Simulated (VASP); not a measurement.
Here is a VASP 6.6.1 calculation.

Contents of INCAR:

```
SYSTEM = Cs
PREC     = Accurate       ! precision mode
ENCUT    = 520            ! plane-wave cutoff, eV
EDIFF    = 1E-6           ! SCF threshold, eV
ISMEAR   = -1             ! smearing method
SIGMA    = 0.1            ! smearing width, eV
LREAL    = .False.        ! projectors in reciprocal space
LASPH    = .True.         ! aspherical terms in the spheres
NELM     = 60             ! most SCF steps
ALGO     = Normal         ! electronic algorithm
ISIF     = 2              ! what is computed and relaxed
LWAVE    = .False.        ! write WAVECAR
LCHARG   = .False.        ! write CHGCAR
GGA      = B5             ! functional
ALDAX    = 1.0          
AGGAX    = 1.0          
AGGAC    = 1.0          
ALDAC    = 0.0          
NBANDS   = 26             ! bands
```

KPOINTS

```
Automatic mesh
0
Gamma
  8 8 2
  0 0 0
```

POSCAR

```
Cs
1.0
    5.8202543841      0.0000000000      0.0000000000
   -2.9101271920      5.0404881531      0.0000000000
    0.0000000000      0.0000000000     19.0609505458
Cs
4
Direct
    1.0000000000      0.0000000000      0.0000000000
    0.0000000000      0.0000000000      0.5000000000
    0.3333333333      0.6666666667      0.2500000000
    0.6666666667      0.3333333333      0.7500000000
```

Potentials or basis: VASP PAW PBE potentials, release 64 (Cs_sv).

Run with:

```console
$ cat potpaw_PBE.64/Cs_sv/POTCAR > POTCAR
$ mpirun -np 1 vasp_std > vasp.out
```

Predict the band gap on the k mesh.

zero (bands 18 and 19 overlap by 1.42 eV).

Predict the pressure.

-0.1 GPa.

Caveat: the PAW data sets were made with another functional, which shifts forces and pressure a little; spin-orbit coupling is left out, which moves the levels of the heavy elements.

Run time: the BLYP single point behind this (4 atoms in its input) took 3.8 min of wall time on one MPI rank of Intel Xeon 6975P-C (Granite Rapids). The host was shared, so the time is rough.
